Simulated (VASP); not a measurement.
# CuTe (P1) in VASP: further runs

Runs on CuTe. Level: LDA. Tasks: single point.

Program: VASP 6.6.1. These are calculated values, not measurements. Logs are shortened: lines on timing, memory, paths and dates and some standing lists are left out, and cuts for length are marked.

## (1) The cell of the first run

The typed cell holds 4 atoms: a = 3.155 Å, b = 4.092 Å, c = 6.956 Å, α = 90.00°, β = 90.00°, γ = 90.00°.

## (2) Single point, LDA

INCAR reads:

```
SYSTEM = CuTe
PREC = Accurate
ENCUT = 520
EDIFF = 1E-6
ISMEAR = -1
SIGMA = 0.08
LREAL = .FALSE.
LASPH = .TRUE.
NELM = 100
ALGO = Normal
ISIF = 2
LWAVE = .FALSE.
LCHARG = .TRUE.
LELF = .TRUE.
LVHAR = .TRUE.
NBANDS = 25
```

KPOINTS reads:

```
Automatic mesh
0
G
  6 5 3
  0 0 0
```

POSCAR reads:

```
CuTe
1.0
    3.1550000000      0.0000000000      0.0000000000
    0.0000000000      4.0920000000      0.0000000000
    0.0000000000      0.0000000000      6.9560000000
Cu Te
2 2
Direct
    0.0053927100      0.4938531281      0.4573918919
    0.5208491284      0.0142553763      0.5362321737
    0.0237556260     -0.0242067449      0.2400567855
    0.4631755943      0.5201688661      0.7631186026
```

Potentials or basis: VASP PAW LDA potentials, release 64 (Cu, Te).

Command:

```console
cat potpaw_LDA.64/Cu/POTCAR potpaw_LDA.64/Te/POTCAR > POTCAR
mpirun -np 1 vasp_std > vasp.out
```

OUTCAR:

```text
SYSTEM = CuTe
   PREC = Accurate
   ENCUT = 520
   EDIFF = 1E-6
   ISMEAR = -1
   LREAL = .FALSE.
   LASPH = .TRUE.
   NELM = 100
   ISIF = 2

 ion  position               nearest neighbor table
   1  0.005  0.494  0.457-   3 2.49   2 2.55   4 2.57   3 2.60   2 2.61   2 2.68   4 2.73   2 2.73

   2  0.521  0.014  0.536-   1 2.55   4 2.57   3 2.59   3 2.61   1 2.61   4 2.61   1 2.68   1 2.73

   3  0.024  0.976  0.240-   1 2.49   2 2.59   1 2.60   2 2.61
   4  0.463  0.520  0.763-   2 2.57   1 2.57   2 2.61   1 2.73

  LATTYP: Found a simple orthorhombic cell.
 ALAT       =     3.1550000000
 B/A-ratio  =     1.2969889065
 C/A-ratio  =     2.2047543582

  Lattice vectors:

 A1 = (   3.1550000000,   0.0000000000,   0.0000000000)
 A2 = (   0.0000000000,   4.0920000000,   0.0000000000)
 A3 = (   0.0000000000,   0.0000000000,   6.9560000000)

Analysis of symmetry for initial positions (statically):
=====================================================================
 Subroutine PRICEL returns:
 Original cell was already a primitive cell.

 Routine SETGRP: Setting up the symmetry group for a
 simple orthorhombic supercell.

 Subroutine GETGRP returns: Found  1 space group operations
 (whereof  1 operations were pure point group operations)
 out of a pool of  8 trial point group operations.

The static configuration has the point symmetry C_1 .

Analysis of symmetry for dynamics (positions and initial velocities):
=====================================================================
 Subroutine PRICEL returns:
 Original cell was already a primitive cell.

 Routine SETGRP: Setting up the symmetry group for a
 simple orthorhombic supercell.

 Subroutine GETGRP returns: Found  1 space group operations
 (whereof  1 operations were pure point group operations)
 out of a pool of  8 trial point group operations.

The dynamic configuration has the point symmetry C_1 .

 Subroutine INISYM returns: Found  1 space group operations
 (whereof  1 operations are pure point group operations),
 and found     1 'primitive' translations

----------------------------------------------------------------------------------------

                                     Primitive cell

  volume of cell :      89.8038

  direct lattice vectors                    reciprocal lattice vectors
     3.155000000  0.000000000  0.000000000     0.316957211  0.000000000  0.000000000
     0.000000000  4.092000000  0.000000000     0.000000000  0.244379277  0.000000000
     0.000000000  0.000000000  6.956000000     0.000000000  0.000000000  0.143760782

  length of vectors
     3.155000000  4.092000000  6.956000000     0.316957211  0.244379277  0.143760782

  position of ions in fractional coordinates (direct lattice)
     0.005392710  0.493853128  0.457391892
     0.520849128  0.014255376  0.536232174
     0.023755626  0.975793255  0.240056786
     0.463175594  0.520168866  0.763118603

  ion indices of the primitive-cell ions
   primitive index   ion index
                 1           1
                 2           2
                 3           3
                 4           4

----------------------------------------------------------------------------------------

 KPOINTS: Automatic mesh

Automatic generation of k-mesh.
 Grid dimensions read from file:
 generate k-points for:    6    5    3

 Generating k-lattice:

  Cartesian coordinates                     Fractional coordinates (reciprocal lattice)
     0.052826202  0.000000000  0.000000000     0.166666667  0.000000000  0.000000000
     0.000000000  0.048875855  0.000000000     0.000000000  0.200000000  0.000000000
     0.000000000  0.000000000  0.047920261     0.000000000  0.000000000  0.333333333

  Length of vectors
     0.052826202  0.048875855  0.047920261

  Shift w.r.t. Gamma in fractional coordinates (k-lattice)
     0.000000000  0.000000000  0.000000000

 Subroutine IBZKPT returns following result:
 ===========================================

 Found     46 irreducible k-points:

 Following reciprocal coordinates:
            Coordinates               Weight
  0.000000  0.000000  0.000000      1.000000
  0.166667  0.000000  0.000000      2.000000
  0.333333  0.000000  0.000000      2.000000
  0.500000  0.000000  0.000000      1.000000
  0.000000  0.200000  0.000000      2.000000
  0.166667  0.200000  0.000000      2.000000
[... 16 lines left out ...]
  0.000000  0.200000  0.333333      2.000000
  0.000000  0.200000 -0.333333      2.000000
 [... further k-points ...]
   k-points           NKPTS =     46   k-points in BZ     NKDIM =     46   number of bands    NBANDS=     25
   number of dos      NEDOS =    301   number of ions     NIONS =      4
   total plane-waves  NPLWV =  38880
   dimension x,y,z NGX =    24 NGY =   30 NGZ =   54
   dimension x,y,z NGXF=    48 NGYF=   60 NGZF=  108
   ions per type =               2   2
   NGX,Y,Z   is equivalent  to a cutoff of  12.65, 12.19, 12.91 a.u.
   NGXF,Y,Z  is equivalent  to a cutoff of  25.29, 24.38, 25.81 a.u.
 SYSTEM =  CuTe
   PREC   = accura    normal or accurate (medium, high low for compatibility)
   ISTART =      0    job   : 0-new  1-cont  2-samecut
   ICHARG =      2    charge: 1-file 2-atom 10-const
   ISPIN  =      1    spin polarized calculation?
   LNONCOLLINEAR =      F non collinear calculations
   LSORBIT =      F    spin-orbit coupling
   LASPH  =      T    aspherical Exc in radial PAW
   ENCUT  =  520.0 eV  38.22 Ry    6.18 a.u.   5.87  7.61 12.93*2*pi/ulx,y,z
   NELM   =    100;   NELMIN=  2; NELMDL= -5     # of ELM steps
   EDIFF  = 0.1E-05   stopping-criterion for ELM
   LREAL  =      F    real-space projection
   EDIFFG = 0.1E-04   stopping-criterion for IOM
   NSW    =      0    number of steps for IOM
   IBRION =     -1    ionic relax: 0-MD 1-quasi-New 2-CG
   NFREE  =      0    steps in history (QN), initial steepest desc. (CG)
   ISIF   =      2    stress and relaxation
   ISYM   =      2    0-nonsym 1-usesym 2-fastsym
   POTIM  = 0.5000    time-step for ionic-motion
   TEBEG  =    0.0;   TEEND  =   0.0 temperature during run
   PSTRESS=    0.0 pullay stress
   NELECT =      34.0000    total number of electrons
   NUPDOWN=      -1.0000    fix difference up-down
   EMIN   =  10.00;   EMAX   =-10.00  energy-range for DOS
   EFERMI =   0.00;   METHOD = LEGACY
   ISMEAR =    -1;   SIGMA  =   0.08  broadening in eV -4-tet -1-fermi 0-gaus
   EFERMI_NEDOS =   21; number of points for ismear=-14 and -15
   IALGO  =     38    algorithm
   IMIX   =      4    mixing-type and parameters
     AMIX     =   0.40;   BMIX     =  1.00
     AMIX_MAG =   1.60;   BMIX_MAG =  1.00
  volume/ion in A,a.u.               =      22.45       151.51
  Fermi-wavevector in a.u.,A,eV,Ry     =   1.184322  2.238043 19.083769  1.402617
  Thomas-Fermi vector in A             =   2.320538
   LORBIT       =      0    0 simple, 1 ext, 2 COOP (PROOUT), +10 PAW based schemes
   GGA     = CA    functional components
   LHFCALC =     F    Hartree Fock is set to
   AEXX    =    0.0000 exact exchange contribution
   IVDW    =     0    specifies the selected vdW correction
   LEPSILON=     F    determine dielectric tensor
   LRPA    =     F    only Hartree local field effects (RPA)
 non-spin polarized calculation
  energy-cutoff  :      520.00
  volume of cell :       89.80
 maximum number of plane-waves:      2435
   NGX = 11   NGY = 15   NGZ = 25

 number of electron      34.0000010 magnetization

 Free energy of the ion-electron system (eV)
  ---------------------------------------------------
  ext. energy  EPLUGINS =         0.00000000
  ---------------------------------------------------
  free energy    TOTEN  =       -17.00552221 eV

  energy without entropy =      -16.98107523  energy(sigma->0) =      -16.99329872

 E-fermi :   6.3881     XC(G=0): -10.2880

 val. band max:        6.3817507850   @ k =   0.1667   0.0000  -0.3333
 cond. band min:       6.4021353498   @ k =   0.1667   0.0000   0.3333
 fundamental gap:      0.0203845647
 Fermi energy:         6.3880762453

 k-point     1 :       0.0000    0.0000    0.0000
  band No.  band energies     occupation
      1      -6.9994      2.00000
      2      -5.9465      2.00000
      3      -0.1996      2.00000
      4       1.7905      2.00000
      5       1.8493      2.00000
      6       2.6541      2.00000
[... 17 lines left out ...]
     24      14.1074      0.00000
     25      14.3554      0.00000

 k-point     2 :       0.1667    0.0000    0.0000
  band No.  band energies     occupation
      1      -6.6308      2.00000
      2      -5.6258      2.00000
      3       0.1728      2.00000
      4       1.8925      2.00000
      5       1.9741      2.00000
      6       2.6506      2.00000
[... 17 lines left out ...]
     24      14.3647      0.00000
     25      16.0337      0.00000

 k-point     3 :       0.3333    0.0000    0.0000
  band No.  band energies     occupation
      1      -5.6227      2.00000
      2      -4.8321      2.00000
      3       1.0914      2.00000
      4       1.3096      2.00000
      5       1.7528      2.00000
      6       2.2204      2.00000
[... 17 lines left out ...]
     24      13.8681      0.00000
     25      14.0339      0.00000

 k-point     4 :       0.5000    0.0000    0.0000
  band No.  band energies     occupation
      1      -4.6699      2.00000
      2      -4.4645      2.00000
      3       0.2412      2.00000
      4       0.4939      2.00000
      5       1.9704      2.00000
      6       2.0677      2.00000
[... 17 lines left out ...]
     24      12.4272      0.00000
     25      12.9112      0.00000
[... 477 lines left out ...]
 k-point    22 :       0.5000    0.0000    0.3333
  band No.  band energies     occupation
      1      -4.6437      2.00000
      2      -4.4753      2.00000
      3       0.1465      2.00000
      4       0.3652      2.00000
      5       2.0047      2.00000
      6       2.0920      2.00000
[... 17 lines left out ...]
     24      12.9583      0.00000
     25      13.4336      0.00000

 k-point    23 :       0.0000    0.2000    0.3333
  band No.  band energies     occupation
      1      -6.6687      2.00000
      2      -6.0850      2.00000
      3       0.3889      2.00000
      4       1.1972      2.00000
      5       1.9309      2.00000
      6       2.4197      2.00000
[... 17 lines left out ...]
     24      13.9552      0.00000
     25      14.3092      0.00000

 k-point    24 :       0.0000    0.2000   -0.3333
  band No.  band energies     occupation
      1      -6.6765      2.00000
      2      -6.0736      2.00000
      3       0.2967      2.00000
      4       1.3184      2.00000
      5       1.8545      2.00000
      6       2.4503      2.00000
[... 17 lines left out ...]
     24      14.0147      0.00000
     25      14.2606      0.00000

 [... further k-points ...]

------------------------ aborting loop because EDIFF is reached ----------------------------------------

  FORCE on cell =-STRESS in cart. coord.  units (eV):
  Direction    XX          YY          ZZ          XY          YZ          ZX
  --------------------------------------------------------------------------------------
  -------------------------------------------------------------------------------------
  Total        0.7098717     -1.8861246      0.6029930      0.1012707     -0.9078920      0.8834773
  in kB       12.6647279    -33.6501036     10.7579190      1.8067577    -16.1975833     15.7620030
  external PRESSURE =      -3.4091522 kB  Pullay stress =       0.0000000 kB

 VOLUME and BASIS-vectors are now :
 -----------------------------------------------------------------------------
  energy-cutoff  :      520.00
  volume of cell :       89.80
      direct lattice vectors                 reciprocal lattice vectors
     3.155000000  0.000000000  0.000000000     0.316957211  0.000000000  0.000000000
     0.000000000  4.092000000  0.000000000     0.000000000  0.244379277  0.000000000
     0.000000000  0.000000000  6.956000000     0.000000000  0.000000000  0.143760782

 POSITION                                       TOTAL-FORCE (eV/Angst)
 -----------------------------------------------------------------------------------
      0.01701      2.02085      3.18162        -0.066260     -0.181336      0.137945
      1.64328      0.05833      3.73003        -0.122358     -0.054543      0.238395
      0.07495      3.99295      1.66983        -0.170568      0.404036     -0.545086
      1.46132      2.12853      5.30825         0.359186     -0.168157      0.168746
 -----------------------------------------------------------------------------------
    total drift:                               -0.001125     -0.002365      0.000436

  FREE ENERGIE OF THE ION-ELECTRON SYSTEM (eV)
  ---------------------------------------------------
  free  energy   TOTEN  =       -17.0055222063 eV

  energy  without entropy=      -16.9810752312  energy(sigma->0) =      -16.99329872
```

It took 2.5 min on 1 thread of AMD EPYC 7R13 (Zen 3), shared host; peak memory 0.19 GiB.

What came out:

```yaml
Free_energy: -17.0055 eV
Pressure: -0.3 GPa
Largest_force: 0.700 eV/Å
Band_gap_on_the_k_mesh: zero (bands 17 and 18 overlap by 4.02 eV)
```

Forces in eV/Å, atoms in the order of the input:
```
Cu  -0.066 -0.181  0.138
Cu  -0.122 -0.055  0.238
Te  -0.171  0.404 -0.545
Te   0.359 -0.168  0.169
```

Caveat: spin-orbit coupling is left out, which moves the levels of the heavy elements.

## (3) Single point, LDA

INCAR reads:

```
ALGO = Normal
EDIFF = 1E-6
ENCUT = 520
ISIF = 2
ISMEAR = -1
LASPH = True
LCHARG = True
LELF = True
LREAL = False
LVHAR = True
LWAVE = False
NBANDS = 25
NELM = 60
PREC = Accurate
SIGMA = 0.08
```

KPOINTS reads:

```
k-points
0
Gamma
  6 5 3
```

POSCAR reads:

```
CuTe
1.0
    3.1550000000      0.0000000000      0.0000000000
    0.0000000000      4.0920000000      0.0000000000
    0.0000000000      0.0000000000      6.9560000000
Cu Te
2 2
Direct
    0.0053860539      0.4938379765      0.4574033928
    0.5208630745      0.0142722385      0.5362219666
    0.0237556260     -0.0242050342      0.2400500288
    0.4631721078      0.5201659335      0.7631246406
```

Potentials or basis: VASP PAW LDA potentials, release 64 (Cu, Te).

Command:

```console
cat potpaw_LDA.64/Cu/POTCAR potpaw_LDA.64/Te/POTCAR > POTCAR
mpirun -np 1 vasp_std > vasp.out
```

Wall time 2.7 min (1 thread of AMD EPYC 7R13 (Zen 3), shared host); peak memory 0.19 GiB.

It converged, with:

* Free energy: -17.0056 eV
* Pressure: -0.3 GPa
* Largest force: 0.699 eV/Å
* Band gap on the k mesh: zero (bands 17 and 18 overlap by 4.02 eV)

Forces on the atoms (eV/Å):
```
Cu  -0.066 -0.181  0.137
Cu  -0.123 -0.055  0.239
Te  -0.171  0.404 -0.544
Te   0.359 -0.168  0.168
```

Stress tensor (GPa, compression positive):
```
 1.26  0.18  1.58
 0.18 -3.37 -1.62
 1.58 -1.62  1.07
```

Levels at points of the mesh, in eV from the Fermi level:
```tsv
k point	band 13	band 14	band 15	band 16	band 17	band 18	band 19	band 20	band 21	band 22
(0.00, 0.00, 0.00)	-2.47	-2.09	-0.87	0.17	1.58	1.74	2.26	3.08	3.96	5.22
(0.50, 0.00, 0.00)	-2.62	-2.53	-1.55	-1.14	0.36	0.45	3.26	3.98	4.85	5.03
```

Caveat: spin-orbit coupling is left out, which moves the levels of the heavy elements.

The gap in the log of VASP goes by the Fermi energy; the results here count the filled bands.